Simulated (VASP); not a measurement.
# K (P-1) in VASP: further runs

K is run at these levels: PBEsol; tasks: single point.

All numbers are computed with VASP 6.6.1; they aren't measurements. Logs are shortened: lines on timing, memory, paths and dates and some standing lists are left out, and cuts for length are marked.

## 1. The cell of the first run

The typed cell holds 2 atoms: a = 4.398 Å, b = 4.419 Å, c = 8.579 Å, α = 104.64°, β = 104.87°, γ = 89.15°.

## 2. Single point, PBEsol

File INCAR:

```
ALGO = Normal
EDIFF = 1E-6
ENCUT = 520
GGA = PS
ISIF = 2
ISMEAR = 0
LASPH = T
LCHARG = T
LELF = T
LREAL = F
LVHAR = T
LWAVE = F
NBANDS = 16
NELM = 60
PREC = Accurate
SIGMA = 0.1
```

File KPOINTS:

```
k-points
0
Gamma
  1 1 1
```

File POSCAR:

```
K
1.0
    4.3974029073      0.0335926847     -0.0086394276
    0.0321271819      4.4186442642      0.0138153384
   -2.1697769485     -2.1783993724      8.0095325755
K
2
Direct
    0.4054566042      0.6336452586      0.7554036929
    0.5985374500      0.3586943875      0.2321180271
```

Potentials or basis: VASP PAW PBE potentials, release 64 (K_sv).

Started as:

```bash
> cat potpaw_PBE.64/K_sv/POTCAR > POTCAR
> mpirun -np 1 vasp_gam > vasp.out
```

OUTCAR:

```text
EDIFF = 1E-6
   ENCUT = 520
   GGA = PS
   ISIF = 2
   ISMEAR = 0
   LASPH = T
   LREAL = F
   NELM = 60
   PREC = Accurate

 ion  position               nearest neighbor table
   1  0.405  0.634  0.755-
   2  0.599  0.359  0.232-

  LATTYP: Found a triclinic cell.
 ALAT       =     4.3975397028
 B/A-ratio  =     1.4070304624
 C/A-ratio  =     1.9509527208
 COS(alpha) =     0.0018674518
 COS(beta)  =     0.2566715380
 COS(gamma) =     0.7000737191

  Lattice vectors:

 A1 = (   4.3974029073,   0.0335926847,  -0.0086394276)
 A2 = (   4.3652757254,  -4.3850515795,  -0.0224547660)
 A3 = (   2.1697769485,   2.1783993724,  -8.0095325755)

Analysis of symmetry for initial positions (statically):
=====================================================================
 Subroutine PRICEL returns:
 Original cell was already a primitive cell.

 Routine SETGRP: Setting up the symmetry group for a
 triclinic supercell.

 Subroutine GETGRP returns: Found  2 space group operations
 (whereof  1 operations were pure point group operations)
 out of a pool of  2 trial point group operations.

The static configuration has the point symmetry C_1 .
 The point group associated with its full space group is S_2 .

Analysis of symmetry for dynamics (positions and initial velocities):
=====================================================================
 Subroutine PRICEL returns:
 Original cell was already a primitive cell.

 Routine SETGRP: Setting up the symmetry group for a
 triclinic supercell.

 Subroutine GETGRP returns: Found  2 space group operations
 (whereof  1 operations were pure point group operations)
 out of a pool of  2 trial point group operations.

The dynamic configuration has the point symmetry C_1 .
 The point group associated with its full space group is S_2 .

 Subroutine INISYM returns: Found  2 space group operations
 (whereof  1 operations are pure point group operations),
 and found     1 'primitive' translations

----------------------------------------------------------------------------------------

                                     Primitive cell

  volume of cell :     155.6702

  direct lattice vectors                    reciprocal lattice vectors
     4.397402907  0.033592685 -0.008639428     0.227541170 -0.001845568  0.061138799
     0.032127182  4.418644264  0.013815338    -0.001607512  0.226134514  0.061067651
    -2.169776949 -2.178399372  8.009532575     0.000248208 -0.000392042  0.124811844

  length of vectors
     4.397539703  4.418782655  8.579392048     0.235619063  0.234240604  0.124812707

  position of ions in fractional coordinates (direct lattice)
     0.405456604  0.633645259  0.755403693
     0.598537450  0.358694388  0.232118027

  ion indices of the primitive-cell ions
   primitive index   ion index
                 1           1
                 2           2

----------------------------------------------------------------------------------------

 KPOINTS: k-points

Automatic generation of k-mesh.
 Grid dimensions read from file:
 generate k-points for:    1    1    1

 Generating k-lattice:

  Cartesian coordinates                     Fractional coordinates (reciprocal lattice)
     0.227541170 -0.001845568  0.061138799     1.000000000  0.000000000  0.000000000
    -0.001607512  0.226134514  0.061067651     0.000000000  1.000000000 -0.000000000
     0.000248208 -0.000392042  0.124811844    -0.000000000  0.000000000  1.000000000

  Length of vectors
     0.235619063  0.234240604  0.124812707

  Shift w.r.t. Gamma in fractional coordinates (k-lattice)
     0.000000000  0.000000000  0.000000000

 Subroutine IBZKPT returns following result:
 ===========================================

 Found      1 irreducible k-points:

 Following reciprocal coordinates:
            Coordinates               Weight
  0.000000  0.000000  0.000000      1.000000
   k-points           NKPTS =      1   k-points in BZ     NKDIM =      1   number of bands    NBANDS=     16
   number of dos      NEDOS =    301   number of ions     NIONS =      2
   total plane-waves  NPLWV =  82944
   dimension x,y,z NGX =    36 NGY =   36 NGZ =   64
   dimension x,y,z NGXF=    72 NGYF=   72 NGZF=  128
   ions per type =               2
   NGX,Y,Z   is equivalent  to a cutoff of  13.61, 13.54, 12.40 a.u.
   NGXF,Y,Z  is equivalent  to a cutoff of  27.22, 27.09, 24.80 a.u.
 SYSTEM =  unknown system
   PREC   = accura    normal or accurate (medium, high low for compatibility)
   ISTART =      0    job   : 0-new  1-cont  2-samecut
   ICHARG =      2    charge: 1-file 2-atom 10-const
   ISPIN  =      1    spin polarized calculation?
   LNONCOLLINEAR =      F non collinear calculations
   LSORBIT =      F    spin-orbit coupling
   LASPH  =      T    aspherical Exc in radial PAW
   ENCUT  =  520.0 eV  38.22 Ry    6.18 a.u.   8.18  8.22 15.95*2*pi/ulx,y,z
   NELM   =     60;   NELMIN=  2; NELMDL= -5     # of ELM steps
   EDIFF  = 0.1E-05   stopping-criterion for ELM
   LREAL  =      F    real-space projection
   EDIFFG = 0.1E-04   stopping-criterion for IOM
   NSW    =      0    number of steps for IOM
   IBRION =     -1    ionic relax: 0-MD 1-quasi-New 2-CG
   NFREE  =      0    steps in history (QN), initial steepest desc. (CG)
   ISIF   =      2    stress and relaxation
   ISYM   =      2    0-nonsym 1-usesym 2-fastsym
   POTIM  = 0.5000    time-step for ionic-motion
   TEBEG  =    0.0;   TEEND  =   0.0 temperature during run
   PSTRESS=    0.0 pullay stress
   NELECT =      18.0000    total number of electrons
   NUPDOWN=      -1.0000    fix difference up-down
   EMIN   =  10.00;   EMAX   =-10.00  energy-range for DOS
   EFERMI =   0.00;   METHOD = LEGACY
   ISMEAR =     0;   SIGMA  =   0.10  broadening in eV -4-tet -1-fermi 0-gaus
   EFERMI_NEDOS =   21; number of points for ismear=-14 and -15
   IALGO  =     38    algorithm
   IMIX   =      4    mixing-type and parameters
     AMIX     =   0.40;   BMIX     =  1.00
     AMIX_MAG =   1.60;   BMIX_MAG =  1.00
  volume/ion in A,a.u.               =      77.84       525.26
  Fermi-wavevector in a.u.,A,eV,Ry     =   0.797561  1.507172  8.654713  0.636103
  Thomas-Fermi vector in A             =   1.904302
   LORBIT       =      0    0 simple, 1 ext, 2 COOP (PROOUT), +10 PAW based schemes
   GGA     = PS    functional components
   LHFCALC =     F    Hartree Fock is set to
   AEXX    =    0.0000 exact exchange contribution
   IVDW    =     0    specifies the selected vdW correction
   LEPSILON=     F    determine dielectric tensor
   LRPA    =     F    only Hartree local field effects (RPA)
 non-spin polarized calculation
 Gauss-broadening in eV      SIGMA  =   0.10
  energy-cutoff  :      520.00
  volume of cell :      155.67
 maximum number of plane-waves:      2093
 NGX is ok and might be reduce to    36
   NGX = 17   NGY = 17   NGZ = 31

 number of electron      18.0000000 magnetization

 Free energy of the ion-electron system (eV)
  ---------------------------------------------------
  ext. energy  EPLUGINS =         0.00000000
  ---------------------------------------------------
  free energy    TOTEN  =        -4.50903328 eV

  energy without entropy =       -4.50903328  energy(sigma->0) =       -4.50903328

 E-fermi :  -1.8352     XC(G=0):  -5.5457

 val. band max:       -2.3510405235   @ k =   0.0000   0.0000   0.0000
 cond. band min:      -0.0304295056   @ k =   0.0000   0.0000   0.0000
 fundamental gap:      2.3206110179
 Fermi energy:        -1.8352211999

 k-point     1 :       0.0000    0.0000    0.0000
  band No.  band energies     occupation
      1     -32.3606      2.00000
      2     -32.3563      2.00000
      3     -15.9497      2.00000
      4     -15.8749      2.00000
      5     -15.8743      2.00000
      6     -15.8661      2.00000
      7     -15.8653      2.00000
      8     -15.8648      2.00000
      9      -2.3510      2.00000
     10      -0.0304      0.00000
     11       0.1543      0.00000
     12       2.8806      0.00000
     13       2.8824      0.00000
     14       3.3971      0.00000
     15       4.4753      0.00000
     16       4.7345      0.00000

------------------------ aborting loop because EDIFF is reached ----------------------------------------

  FORCE on cell =-STRESS in cart. coord.  units (eV):
  Direction    XX          YY          ZZ          XY          YZ          ZX
  --------------------------------------------------------------------------------------
  -------------------------------------------------------------------------------------
  Total       -1.0379345     -0.9816302     -1.9044642      0.0282760      0.0227402     -0.0749608
  in kB      -10.6825558    -10.1030645    -19.6009909      0.2910201      0.2340451     -0.7715060
  external PRESSURE =     -13.4622038 kB  Pullay stress =       0.0000000 kB

 VOLUME and BASIS-vectors are now :
 -----------------------------------------------------------------------------
  energy-cutoff  :      520.00
  volume of cell :      155.67
      direct lattice vectors                 reciprocal lattice vectors
     4.397402907  0.033592685 -0.008639428     0.227541170 -0.001845568  0.061138799
     0.032127182  4.418644264  0.013815338    -0.001607512  0.226134514  0.061067651
    -2.169776949 -2.178399372  8.009532575     0.000248208 -0.000392042  0.124811844

 POSITION                                       TOTAL-FORCE (eV/Angst)
 -----------------------------------------------------------------------------------
      0.16426      1.16790      6.05568         0.001423      0.001260     -0.059622
      2.13989      1.09940      1.85894        -0.001423     -0.001260      0.059622
 -----------------------------------------------------------------------------------
    total drift:                               -0.000003      0.000005      0.000008

  FREE ENERGIE OF THE ION-ELECTRON SYSTEM (eV)
  ---------------------------------------------------
  free  energy   TOTEN  =        -4.5090332850 eV

  energy  without entropy=       -4.5090332850  energy(sigma->0) =       -4.50903328
```

Wall time 4.5 s (1 thread of Intel Xeon 6975P-C (Granite Rapids), shared host); peak memory 0.24 GiB.

The run converged, but its numbers aren't listed here, since they failed a check.

Caveat: the k points lie up to 1.48 Å⁻¹ apart; the mesh shows a gap though the element is a metal; the PAW data sets were made with another functional, which shifts forces and pressure a little.

## 3. Single point, PBEsol

File INCAR:

```
SYSTEM = K
ALGO = Normal
EDIFF = 1E-6
ENCUT = 520
GGA = PS
ISIF = 2
ISMEAR = 0
LASPH = .TRUE.
LCHARG = .FALSE.
LREAL = .FALSE.
LWAVE = .FALSE.
NBANDS = 16
NELM = 80
PREC = Accurate
SIGMA = 0.1
```

File KPOINTS:

```
k-points
0
G
  2 2 1
  0 0 0
```

POSCAR is that of step 2.

Potentials or basis: VASP PAW PBE potentials, release 64 (K_sv).

Started as:

```bash
> cat potpaw_PBE.64/K_sv/POTCAR > POTCAR
> mpirun -np 1 vasp_std > vasp.out
```

Wall time 5.8 s (1 thread of Intel Xeon 6975P-C (Granite Rapids), shared host); peak memory 0.25 GiB.

It converged, with:

- Free energy: -1.5442 eV
- Pressure: 0.3 GPa
- Largest force: 0.059 eV/Å
- Band gap on the k mesh: zero (band 9 reaches 1.09 eV, above the bottom of band 10 at -0.09 eV)

Forces in eV/Å, atoms in the order of the input:
```
K    0.025 -0.021 -0.050
K   -0.025  0.021  0.050
```

Stress tensor (GPa, compression positive):
```
 0.75 -0.02  0.60
-0.02  1.10  0.78
 0.60  0.78 -1.08
```

Levels at points of the mesh, in eV from the Fermi level:
| k point | band 5 | band 6 | band 7 | band 8 | band 9 | band 10 | band 11 | band 12 | band 13 | band 14 |
| --- | --- | --- | --- | --- | --- | --- | --- | --- | --- | --- |
| (0.00, 0.00, 0.00) | -15.72 | -15.72 | -15.71 | -15.71 | -2.25 | 0.06 | 0.26 | 2.97 | 2.97 | 3.51 |
| (0.50, 0.00, 0.00) | -15.77 | -15.71 | -15.71 | -15.70 | -0.18 | 0.04 | 0.83 | 1.08 | 2.27 | 3.42 |
| (0.00, 0.50, 0.00) | -15.75 | -15.73 | -15.72 | -15.71 | -0.19 | 0.00 | 0.84 | 1.08 | 2.35 | 3.08 |
| (0.50, 0.50, 0.00) | -15.78 | -15.78 | -15.73 | -15.72 | 1.18 | 1.20 | 1.80 | 1.83 | 2.26 | 2.32 |

Caveat: the k points lie up to 0.78 Å⁻¹ apart; the PAW data sets were made with another functional, which shifts forces and pressure a little.

## 4. Single point, PBEsol

File INCAR:

```
SYSTEM = K
ALGO     = Normal         ! electronic algorithm
EDIFF    = 1E-6           ! SCF threshold, eV
ENCUT    = 520            ! plane-wave cutoff, eV
GGA      = PS             ! functional
ISIF     = 2              ! what is computed and relaxed
ISMEAR   = 0              ! smearing method
LASPH    = .TRUE.         ! aspherical terms in the spheres
LCHARG   = .TRUE.         ! write CHGCAR
LELF     = .TRUE.         ! ELF
LREAL    = .FALSE.        ! projectors in reciprocal space
LVHAR    = .TRUE.       
LWAVE    = .FALSE.        ! write WAVECAR
NBANDS   = 16             ! bands
NELM     = 60             ! most SCF steps
PREC     = Accurate       ! precision mode
SIGMA    = 0.1            ! smearing width, eV
```

File KPOINTS:

```
k-points
0
G
  4 4 2
  0 0 0
```

POSCAR is that of step 3.

Started as:

```bash
> cat potpaw_PBE.64/K_sv/POTCAR > POTCAR
> mpirun -np 1 vasp_std > vasp.out
```

It took 17 s on 1 thread of Intel Xeon 6975P-C (Granite Rapids), shared host; peak memory 0.26 GiB.

The run converged. Its results:

```yaml
Free_energy: -2.0899 eV
Pressure: -0.1 GPa
Largest_force: 0.073 eV/Å
Band_gap_on_the_k_mesh: zero (band 9 reaches 1.05 eV, above the bottom of band 10 at -1.63 eV)
```

Forces in eV/Å, atoms in the order of the input:
```
K    0.001  0.001 -0.073
K   -0.001 -0.001  0.073
```

Stress tensor (GPa, compression positive):
```
-0.08 -0.10  0.01
-0.10  0.03  0.12
 0.01  0.12 -0.28
```

Levels at points of the mesh, in eV from the Fermi level:
| k point | band 5 | band 6 | band 7 | band 8 | band 9 | band 10 | band 11 | band 12 | band 13 | band 14 |
| --- | --- | --- | --- | --- | --- | --- | --- | --- | --- | --- |
| (0.00, 0.00, 0.00) | -15.80 | -15.80 | -15.79 | -15.79 | -2.26 | 0.05 | 0.24 | 2.95 | 2.95 | 3.48 |
| (0.50, 0.00, 0.00) | -15.84 | -15.80 | -15.80 | -15.79 | -0.19 | 0.01 | 0.80 | 1.08 | 2.25 | 3.41 |
| (0.00, 0.50, 0.00) | -15.83 | -15.81 | -15.79 | -15.79 | -0.20 | -0.02 | 0.82 | 1.07 | 2.33 | 3.07 |
| (0.50, 0.50, 0.00) | -15.86 | -15.85 | -15.81 | -15.81 | 1.14 | 1.18 | 1.78 | 1.81 | 2.25 | 2.32 |
| (0.00, 0.00, 0.50) | -15.81 | -15.80 | -15.79 | -15.79 | -1.67 | -1.54 | 2.13 | 2.33 | 3.07 | 3.10 |
| (0.50, 0.00, 0.50) | -15.84 | -15.80 | -15.80 | -15.79 | -0.15 | 0.00 | 0.83 | 1.01 | 2.29 | 3.28 |
| (0.00, 0.50, 0.50) | -15.83 | -15.81 | -15.79 | -15.79 | -0.18 | 0.00 | 0.78 | 1.02 | 2.36 | 3.19 |
| (0.50, 0.50, 0.50) | -15.86 | -15.86 | -15.81 | -15.81 | 1.12 | 1.18 | 1.77 | 1.79 | 2.40 | 2.40 |

Caveat: the k points lie up to 0.39 Å⁻¹ apart; the PAW data sets were made with another functional, which shifts forces and pressure a little.

## 5. Single point, PBEsol

File INCAR:

```
SYSTEM = K
ALGO = Fast ; EDIFF = 1E-6
ENCUT = 520 ; GGA = PS
ISIF = 2 ; ISMEAR = 0
LASPH = .TRUE. ; LCHARG = .FALSE.
LREAL = .FALSE. ; LWAVE = .FALSE.
NBANDS = 16 ; NELM = 100
PREC = Accurate ; SIGMA = 0.1
```

File KPOINTS:

```
k-points
0
G
  6 6 4
  0 0 0
```

POSCAR is that of step 4.

Started as:

```bash
> cat potpaw_PBE.64/K_sv/POTCAR > POTCAR
> mpirun -np 1 vasp_std > vasp.out
```

Wall time 67 s (1 thread of Intel Xeon 6975P-C (Granite Rapids), shared host); peak memory 0.35 GiB.

It converged, with:

| Item | Value |
| --- | --- |
| Free energy | -2.1254 eV |
| Pressure | -0.1 GPa |
| Largest force | 0.076 eV/Å |
| Band gap on the k mesh | zero (band 9 reaches 1.05 eV, above the bottom of band 10 at -1.63 eV) |

Forces on the atoms (eV/Å):
```
K    0.002  0.001 -0.076
K   -0.002 -0.001  0.076
```

Stress tensor (GPa, compression positive):
```
-0.22 -0.01 -0.02
-0.01 -0.13  0.08
-0.02  0.08 -0.07
```

Levels at points of the mesh, in eV from the Fermi level:
| k point | band 6 | band 7 | band 8 | band 9 | band 10 | band 11 | band 12 | band 13 |
| --- | --- | --- | --- | --- | --- | --- | --- | --- |
| (0.00, 0.00, 0.00) | -15.66 | -15.66 | -15.65 | -2.12 | 0.20 | 0.39 | 3.10 | 3.10 |
| (0.50, 0.00, 0.00) | -15.66 | -15.66 | -15.65 | -0.04 | 0.16 | 0.95 | 1.23 | 2.40 |
| (0.00, 0.50, 0.00) | -15.67 | -15.65 | -15.65 | -0.05 | 0.12 | 0.97 | 1.21 | 2.48 |
| (0.50, 0.50, 0.00) | -15.72 | -15.67 | -15.67 | 1.29 | 1.33 | 1.93 | 1.95 | 2.40 |
| (0.00, 0.00, 0.50) | -15.66 | -15.65 | -15.65 | -1.53 | -1.39 | 2.28 | 2.47 | 3.22 |
| (0.50, 0.00, 0.50) | -15.66 | -15.66 | -15.65 | -0.01 | 0.15 | 0.98 | 1.16 | 2.44 |
| (0.00, 0.50, 0.50) | -15.67 | -15.65 | -15.65 | -0.04 | 0.15 | 0.92 | 1.17 | 2.51 |
| (0.50, 0.50, 0.50) | -15.72 | -15.67 | -15.67 | 1.27 | 1.33 | 1.92 | 1.94 | 2.55 |

Caveat: the PAW data sets were made with another functional, which shifts forces and pressure a little.

(Continued in part 2 of 2.)
